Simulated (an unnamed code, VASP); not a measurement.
MgO: VASP beside the unnamed code

```
CELL_PARAMETERS angstrom
0.00000 2.05952 2.09281
2.05952 0.00000 2.09281
2.05952 2.05952 0.00000
ATOMIC_POSITIONS crystal
Mg 0.00000 0.00000 0.00000
O 0.50000 0.50000 0.50000
```

Change from the starting cell: strained cell.

Alike in both runs: functional LDA; k mesh 8 × 8 × 8; occupations gaussian, width 0.02 eV; no spin polarisation.

The unnamed code relaxed the structure, and its values are those at the end. VASP's run is a single point on that final structure, the one shown.

|  | VASP | unnamed code |
| --- | --- | --- |
| version | VASP 6.6.1 | unnamed code |
| potentials or method | VASP PAW LDA potentials, release 64 (Mg, O), cutoff 600 eV | scalar-relativistic, plane waves, PAW |
| valence electrons in the cell | 8 | 16 |

```csv
,VASP,unnamed code,unnamed code less VASP
gap on the k mesh at the Fermi level (eV),5.15,5.15,+0.003
least direct gap on the mesh (eV),5.15,5.15,+0.003
pressure (GPa),0.4,2.6,+2.14
```

LDA's correlation is that of Perdew and Zunger in VASP and of Perdew and Wang (1992) in the unnamed code. VASP's potentials hold 8 valence electrons a cell and the unnamed code's 16, so a difference there can come from the potentials and not from the codes. The unnamed code's warnings: stress scf threshold loose.

Time and hardware:

- unnamed code: 0.43 s of wall time on 4 threads of an Arm Neoverse V1, started by `dft run input.yaml --threads 4 --pin off --max-ram 10240MiB --backend cpu --events-out ev --progress --plain --runs-dir out`.

Each run was timed once on a shared host, so it is rough. The unnamed code's time covers its whole relaxation. The unnamed code was a development build.
